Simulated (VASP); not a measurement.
# Ge (Fd-3m) in VASP: a series of runs

Runs on Ge. Level: PBE. Tasks: single point.

All numbers are computed with VASP 6.6.1; they aren't measurements. Logs are shortened: lines on timing, memory, paths and dates and some standing lists are left out, and cuts for length are marked.

## 1. The cell of the first run

It takes space group Fd-3m (No. 227, cubic). The conventional cell has a = 5.762 Å, b = 5.762 Å, c = 5.762 Å, α = 90.00°, β = 90.00°, γ = 90.00°. Within 3.3 Å of Ge (site symmetry -43m) lie 4 Ge at 2.49 Å.

## 2. Single point, PBE

Input file INCAR:

```
SYSTEM = Ge
PREC = Accurate
ENCUT = 500
EDIFF = 1E-6
ISMEAR = 0
SIGMA = 0.1
LREAL = .FALSE.
LASPH = .TRUE.
NELM = 120
ALGO = Normal
ISIF = 2
LWAVE = .FALSE.
LCHARG = .FALSE.
GGA = PE
NBANDS = 21
GGA_COMPAT = .FALSE.
```

Input file KPOINTS:

```
regular mesh
0
G
  12 12 12
  0 0 0
```

Input file POSCAR:

```
Ge
1.0
    0.0000000000      2.8807770178      2.8807770178
    2.8807770178      0.0000000000      2.8807770178
    2.8807770178      2.8807770178      0.0000000000
Ge
2
Direct
    0.0000000000      0.0000000000      0.0000000000
    0.2500000000      0.2500000000      0.2500000000
```

Potentials or basis: VASP PAW PBE potentials, release 64 (Ge_d).

On the command line:

```
> cat potpaw_PBE.64/Ge_d/POTCAR > POTCAR
> mpirun -np 1 vasp_std > vasp.out
```

OUTCAR:

```text
SYSTEM = Ge
   PREC = Accurate
   ENCUT = 500
   EDIFF = 1E-6
   ISMEAR = 0
   LREAL = .FALSE.
   LASPH = .TRUE.
   NELM = 120
   ISIF = 2
   GGA = PE

 ion  position               nearest neighbor table
   1  0.000  0.000  0.000-   2 2.49   2 2.49   2 2.49   2 2.49
   2  0.250  0.250  0.250-   1 2.49   1 2.49   1 2.49   1 2.49

  LATTYP: Found a face centered cubic cell.
 ALAT       =     5.7615540356

  Lattice vectors:

 A1 = (   0.0000000000,   2.8807770178,   2.8807770178)
 A2 = (   2.8807770178,   0.0000000000,   2.8807770178)
 A3 = (   2.8807770178,   2.8807770178,   0.0000000000)

Analysis of symmetry for initial positions (statically):
=====================================================================
 Subroutine PRICEL returns:
 Original cell was already a primitive cell.

 Routine SETGRP: Setting up the symmetry group for a
 face centered cubic supercell.

 Subroutine GETGRP returns: Found 48 space group operations
 (whereof 24 operations were pure point group operations)
 out of a pool of 48 trial point group operations.

The static configuration has the point symmetry T_d .
 The point group associated with its full space group is O_h .

Analysis of symmetry for dynamics (positions and initial velocities):
=====================================================================
 Subroutine PRICEL returns:
 Original cell was already a primitive cell.

 Routine SETGRP: Setting up the symmetry group for a
 face centered cubic supercell.

 Subroutine GETGRP returns: Found 48 space group operations
 (whereof 24 operations were pure point group operations)
 out of a pool of 48 trial point group operations.

The dynamic configuration has the point symmetry T_d .
 The point group associated with its full space group is O_h .

 Subroutine INISYM returns: Found 48 space group operations
 (whereof 24 operations are pure point group operations),
 and found     1 'primitive' translations

----------------------------------------------------------------------------------------

                                     Primitive cell

  volume of cell :      47.8144

  direct lattice vectors                    reciprocal lattice vectors
     0.000000000  2.880777018  2.880777018    -0.173564284  0.173564284  0.173564284
     2.880777018  0.000000000  2.880777018     0.173564284 -0.173564284  0.173564284
     2.880777018  2.880777018  0.000000000     0.173564284  0.173564284 -0.173564284

  length of vectors
     4.074033929  4.074033929  4.074033929     0.300622158  0.300622158  0.300622158

  position of ions in fractional coordinates (direct lattice)
[... 79 lines left out ...]
   EDIFF  = 0.1E-05   stopping-criterion for ELM
   LREAL  =      F    real-space projection
   EDIFFG = 0.1E-04   stopping-criterion for IOM
   NSW    =      0    number of steps for IOM
   IBRION =     -1    ionic relax: 0-MD 1-quasi-New 2-CG
   NFREE  =      0    steps in history (QN), initial steepest desc. (CG)
   ISIF   =      2    stress and relaxation
   ISYM   =      2    0-nonsym 1-usesym 2-fastsym
   POTIM  = 0.5000    time-step for ionic-motion
   TEBEG  =    0.0;   TEEND  =   0.0 temperature during run
   PSTRESS=    0.0 pullay stress
   NELECT =      28.0000    total number of electrons
   NUPDOWN=      -1.0000    fix difference up-down
   EMIN   =  10.00;   EMAX   =-10.00  energy-range for DOS
   EFERMI =   0.00;   METHOD = LEGACY
   ISMEAR =     0;   SIGMA  =   0.10  broadening in eV -4-tet -1-fermi 0-gaus
   EFERMI_NEDOS =   21; number of points for ismear=-14 and -15
   IALGO  =     38    algorithm
   IMIX   =      4    mixing-type and parameters
     AMIX     =   0.40;   BMIX     =  1.00
     AMIX_MAG =   1.60;   BMIX_MAG =  1.00
  volume/ion in A,a.u.               =      23.91       161.33
  Fermi-wavevector in a.u.,A,eV,Ry     =   1.369645  2.588253 25.523524  1.875926
  Thomas-Fermi vector in A             =   2.495501
   LORBIT       =      0    0 simple, 1 ext, 2 COOP (PROOUT), +10 PAW based schemes
   GGA     = PE    functional components
   LHFCALC =     F    Hartree Fock is set to
   AEXX    =    0.0000 exact exchange contribution
   IVDW    =     0    specifies the selected vdW correction
   LEPSILON=     F    determine dielectric tensor
   LRPA    =     F    only Hartree local field effects (RPA)
 non-spin polarized calculation
 Gauss-broadening in eV      SIGMA  =   0.10
  energy-cutoff  :      500.00
  volume of cell :       47.81
 maximum number of plane-waves:      1243
 NGX is ok and might be reduce to    30

 number of electron      27.9999979 magnetization

 Free energy of the ion-electron system (eV)
  ---------------------------------------------------
  ext. energy  EPLUGINS =         0.00000000
  ---------------------------------------------------
  free energy    TOTEN  =        -9.03577296 eV

  energy without entropy =       -9.03532749  energy(sigma->0) =       -9.03555022

 E-fermi :   4.4544     XC(G=0):  -9.6690

 val. band max:        4.3209614796   @ k =   0.0833   0.0000   0.0000
 cond. band min:       4.4752799466   @ k =   0.0000   0.0000   0.0000
 fundamental gap:      0.1543184670
 Fermi energy:         4.4544218259

 k-point     1 :       0.0000    0.0000    0.0000
  band No.  band energies     occupation
      1     -20.2709      2.00000
      2     -20.2709      2.00000
      3     -20.2709      2.00000
      4     -20.2388      2.00000
      5     -20.2388      2.00000
      6     -20.0559      2.00000
[... 565 lines left out ...]
     20      13.9710      0.00000
     21      14.5845      0.00000

 [... further k-points ...]

------------------------ aborting loop because EDIFF is reached ----------------------------------------

  FORCE on cell =-STRESS in cart. coord.  units (eV):
  Direction    XX          YY          ZZ          XY          YZ          ZX
  --------------------------------------------------------------------------------------
  -------------------------------------------------------------------------------------
  Total       -0.0350854     -0.0350854     -0.0350854      0.0000000      0.0000000      0.0000000
  in kB       -1.1756491     -1.1756491     -1.1756491      0.0000000      0.0000000      0.0000000
  external PRESSURE =      -1.1756491 kB  Pullay stress =       0.0000000 kB

 VOLUME and BASIS-vectors are now :
 -----------------------------------------------------------------------------
  energy-cutoff  :      500.00
  volume of cell :       47.81
      direct lattice vectors                 reciprocal lattice vectors
     0.000000000  2.880777018  2.880777018    -0.173564284  0.173564284  0.173564284
     2.880777018  0.000000000  2.880777018     0.173564284 -0.173564284  0.173564284
     2.880777018  2.880777018  0.000000000     0.173564284  0.173564284 -0.173564284

 POSITION                                       TOTAL-FORCE (eV/Angst)
 -----------------------------------------------------------------------------------
      0.00000      0.00000      0.00000         0.000000      0.000000      0.000000
      1.44039      1.44039      1.44039        -0.000000     -0.000000     -0.000000
 -----------------------------------------------------------------------------------
    total drift:                                0.000000      0.000000      0.000000

  FREE ENERGIE OF THE ION-ELECTRON SYSTEM (eV)
  ---------------------------------------------------
  free  energy   TOTEN  =        -9.0357729642 eV

  energy  without entropy=       -9.0353274857  energy(sigma->0) =       -9.03555022
```

OSZICAR:

```text
N       E                     dE             d eps       ncg     rms          rms(c)
DAV:   1     0.188336670498E+03    0.18834E+03   -0.14152E+04  3311   0.348E+03
DAV:   2     0.186765206637E+02   -0.16966E+03   -0.16469E+03  3029   0.617E+02
DAV:   3    -0.817218382032E+01   -0.26849E+02   -0.26664E+02  3479   0.142E+02
DAV:   4    -0.909137325561E+01   -0.91919E+00   -0.91830E+00  3424   0.307E+01
DAV:   5    -0.910680034747E+01   -0.15427E-01   -0.15427E-01  3427   0.442E+00    0.297E+00
DAV:   6    -0.905932955714E+01    0.47471E-01   -0.19269E-02  3705   0.148E+00    0.176E+00
DAV:   7    -0.903395488973E+01    0.25375E-01   -0.41257E-02  3228   0.193E+00    0.144E-01
DAV:   8    -0.903557818276E+01   -0.16233E-02   -0.57270E-03  3409   0.978E-01    0.408E-02
DAV:   9    -0.903574113227E+01   -0.16295E-03   -0.24579E-04  3423   0.222E-01    0.154E-02
DAV:  10    -0.903577078554E+01   -0.29653E-04   -0.50599E-05  3920   0.665E-02    0.569E-03
DAV:  11    -0.903577303398E+01   -0.22484E-05   -0.71179E-06  3790   0.440E-02    0.166E-03
DAV:  12    -0.903577296421E+01    0.69766E-07   -0.44027E-07  2137   0.137E-02
   1 F= -.90357730E+01 E0= -.90355502E+01  d E =-.445479E-03
```

Run time: 45 s. Hardware: 1 thread of Intel Xeon 8481C, shared host; peak memory 0.2 GiB.

Results:

```yaml
Free_energy: -9.0358 eV
Pressure: -0.1 GPa
Band_gap_on_the_k_mesh: zero (filled and empty bands touch)
```

Caveat: semilocal functionals underestimate gaps, and a narrow one can read as zero.

## 3. Single point, PBE

This run uses another cell than the first one, of 22.91 Å³/atom.

Input file INCAR:

```
SYSTEM = Ge
ALGO = Normal ; EDIFF = 1E-6
ENCUT = 500 ; GGA = PE
GGA_COMPAT = .FALSE. ; ISIF = 2
ISMEAR = 0 ; LASPH = .TRUE.
LCHARG = .TRUE. ; LELF = .TRUE.
LREAL = .FALSE. ; LVHAR = .TRUE.
LWAVE = .FALSE. ; NBANDS = 21
NELM = 120 ; PREC = Accurate
SIGMA = 0.1
```

Input file KPOINTS:

```
k-points
0
G
  6 6 6
  0 0 0
```

Input file POSCAR:

```
Ge
1.0
    0.0000000000      2.8400000000      2.8400000000
    2.8400000000      0.0000000000      2.8400000000
    2.8400000000      2.8400000000      0.0000000000
Ge
2
Direct
    0.0000000000      0.0000000000      0.0000000000
    0.2500000000      0.2500000000      0.2500000000
```

Potentials or basis: VASP PAW PBE potentials, release 64 (Ge_d).

On the command line:

```
> cat potpaw_PBE.64/Ge_d/POTCAR > POTCAR
> mpirun -np 1 vasp_std > vasp.out
```

Run time: 12 s. Hardware: 1 thread of Intel Xeon 8481C, shared host; peak memory 0.16 GiB.

The run converged. Its results:

```
Free energy            : -8.9759 eV
Pressure               : 2.7 GPa
Band gap on the k mesh : zero (filled and empty bands touch)
```

Levels at points of the mesh, in eV from the Fermi level:
| k point | band 10 | band 11 | band 12 | band 13 | band 14 | band 15 | band 16 | band 17 | band 18 | band 19 |
| --- | --- | --- | --- | --- | --- | --- | --- | --- | --- | --- |
| (0.00, 0.00, 0.00) | -24.57 | -12.71 | -0.10 | -0.03 | -0.03 | -0.03 | 2.52 | 2.52 | 2.52 | 6.37 |
| (0.50, 0.00, 0.00) | -24.54 | -10.65 | -7.57 | -1.41 | -1.41 | 0.12 | 3.71 | 3.71 | 7.10 | 10.47 |
| (0.50, 0.50, 0.00) | -24.53 | -8.87 | -8.87 | -3.06 | -3.06 | 0.74 | 0.74 | 9.39 | 9.39 | 11.47 |

Caveat: semilocal functionals underestimate gaps, and a narrow one can read as zero.

The gap in the log of VASP goes by the Fermi energy; the results here count the filled bands.